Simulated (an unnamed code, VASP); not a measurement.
ZnCu: VASP beside the unnamed code

The input INCAR:

```
SYSTEM = ZnCu
  PREC = Accurate
  ENCUT = 520
  EDIFF = 1E-6
  ISMEAR = 0
  SIGMA = 0.15
  LREAL = .FALSE.
  LASPH = .TRUE.
  NELM = 60
  ALGO = Normal
  ISIF = 2
  LWAVE = .FALSE.
  LCHARG = .FALSE.
  GGA = PE
  NBANDS = 18
```

KPOINTS

```
Automatic mesh
0
G
  16 16 16
  0 0 0
```

POSCAR

```
ZnCu
1.0
    2.8713750000      0.0000000000      0.0000000000
    0.0000000000      2.8713750000      0.0000000000
    0.0000000000      0.0000000000      2.8713750000
Zn Cu
1 1
Direct
    0.5000000000      0.5000000000      0.5000000000
    0.0000000000      0.0000000000      0.0000000000
```

Input for the unnamed code:

```yaml
crystal:
  lattice:
    - [2.871375, 0.0, 0.0]
    - [0.0, 2.871375, 0.0]
    - [0.0, 0.0, 2.871375]
  atoms:
    - { symbol: Zn, position: [0.5, 0.5, 0.5] }
    - { symbol: Cu, position: [0.0, 0.0, 0.0] }
basis:
  ecutwfc: 420
kpoints:
  mp_grid: { grid: [16, 16, 16] }
hamiltonian:
  xc: pbe
scf:
  occupations: { method: gaussian, width: 0.15 }
output:
  forces: true
  stress: true
  eigenvalues: true
```

Change from the starting cell: strain -0.025 along x and y, -0.025 along z, atoms carried along.

Alike in both runs: task single point; functional PBE; k mesh 16 × 16 × 16; occupations gaussian, width 0.15 eV; no spin polarisation.

```csv
,VASP,unnamed code
version,VASP 6.6.1,unnamed code
potentials or method,"VASP PAW PBE potentials, release 64 (Zn, Cu)","scalar-relativistic, plane waves, PAW"
plane-wave cutoff (eV),520,420
valence electrons in the cell,23,31
```

The unnamed code gave:

| Quantity | Value |
| --- | --- |
| gap on the k mesh at the Fermi level (eV) | none |
| pressure (GPa) | 13.8 |

Q: Which values does VASP return?

A: gap on the k mesh at the Fermi level (eV): none; pressure (GPa): 14.4.

A gap of «none» marks a metal or a gap that the smearing closes. VASP's potentials hold 23 valence electrons a cell and the unnamed code's 31, so a difference there can come from the potentials and not from the codes.

Run times:

|  | VASP | unnamed code |
| --- | --- | --- |
| wall time | not given | 4.5 s |
| run on | 1 core | 1 thread |
| processor | AMD EPYC 7571 | Arm Neoverse V1 |
| launch command | `mpirun -np 1 vasp_std > vasp.out` | `dft run input.yaml --threads 1 --pin off --max-ram 2560MiB --backend cpu --events-out ev --progress --plain --runs-dir out` |

Each run was timed once on a host shared with other jobs, which can slow it. A run may also have computed things that aren't shown. The unnamed code was a development build.
